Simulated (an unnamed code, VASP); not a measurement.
# BP in VASP and in the unnamed code

```xyz
2
Lattice="3.2128 0.0000 0.0000 -1.6064 2.7824 0.0000 0.0000 0.0000 18.6000" Properties=species:S:1:pos:R:3 pbc="T T T"
B     0.0000    0.0000   11.6962
P     1.6064    0.9275   11.6954
```

Alike in both runs: task single point; functional PBE; k mesh 12 × 12 × 1; occupations gaussian, width 0.04 eV; no spin polarisation.

```csv
,VASP,unnamed code
version,VASP 6.6.1,unnamed code
potentials or method,"VASP PAW PBE potentials, release 64 (B, P), cutoff 420 eV","scalar-relativistic, plane waves, PAW"
valence electrons in the cell,8,8
```

```tsv
	VASP	unnamed code	unnamed code less VASP
gap on the k mesh at the Fermi level (eV)	0.91	0.89	-0.012
least direct gap on the mesh (eV)	0.91	0.89	-0.012
```

The functional is the same, so the differences come from potentials, cutoffs and numerics. The unnamed code's warnings: xc potential rough in thin density.

Cost of the runs:

|  | VASP | unnamed code |
| --- | --- | --- |
| wall time | not given | 1.6 s |
| run on | 1 core | 2 threads |
| processor | Intel Xeon 8259CL | AMD EPYC 7R13 (Zen 3) |
| launch command | `mpirun -np 1 vasp_std > vasp.out` | `dft run input.yaml --threads 2 --pin off --max-ram 5120MiB --backend cpu --events-out ev --progress --plain --runs-dir out` |

Each time is that of a single run on a shared host, so it is rough. A run may also have computed things that aren't shown. The unnamed code was a development build. These times show the scale of the cost.
